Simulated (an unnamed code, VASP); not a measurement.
**One calculation of C, two programs**

```
C
1.0
     3.57155    0.00000   -3.57155
     0.00000    3.57155   -3.57155
     3.57155    3.57155    0.00000
C
15
Direct
  0.25000 0.25000 0.25000
  0.25000 0.75000 0.75000
  0.25000 0.75000 0.25000
  0.75000 0.25000 0.75000
  0.75000 0.25000 0.25000
  0.75000 0.75000 0.75000
  0.75000 0.75000 0.25000
  0.12500 0.12500 0.12500
  0.12500 0.12500 0.62500
  0.12500 0.62500 0.12500
  0.24502 0.62500 0.56499
  0.62500 0.12500 0.12500
  0.62500 0.12500 0.62500
  0.62500 0.62500 0.12500
  0.62500 0.62500 0.62500
```

Change from the starting cell: C vacancy; atom 11 moved 0.000 of the way to it and -0.525 Å across, host rigid.

Alike in both runs: task single point; functional PBE; k mesh 6 × 6 × 6; occupations gaussian, width 0.05 eV; no spin polarisation.

|  | VASP | unnamed code |
| --- | --- | --- |
| version | VASP 6.6.1 | unnamed code |
| potentials or method | VASP PAW PBE potentials, release 64 (C) | scalar-relativistic, plane waves, PAW |
| plane-wave cutoff (eV) | 520 | 420 |
| valence electrons in the cell | 60 | 60 |

The unnamed code gave:

| Quantity | Value |
| --- | --- |
| gap on the k mesh at the Fermi level (eV) | none |
| pressure (GPa) | 2.2 |
| traceless stress, the component that is largest in VASP (GPa) | 11.07 |
| rms of the force components (eV/Å) | 1.948 |

Question: Estimate VASP's values.

Answer: gap on the k mesh at the Fermi level (eV): none; pressure (GPa): 3.1; traceless stress, the component that is largest in VASP (GPa): 11.01; rms of the force components (eV/Å): 1.950.

Atom by atom the forces differ by 0.013 eV/Å (rms over components). A gap of «none» marks a metal or a gap that the smearing closes.

Time and hardware:

- unnamed code: 6.5 s of wall time on 4 threads of an Intel Xeon Platinum 8488C (Sapphire Rapids), started by `dft run input.yaml --threads 4 --pin off --max-ram 8192MiB --backend cpu --events-out ev --progress --plain --runs-dir out`.

Each run was timed once on a shared host, so it is rough. A run may also have computed things that aren't shown. The unnamed code was a development build.
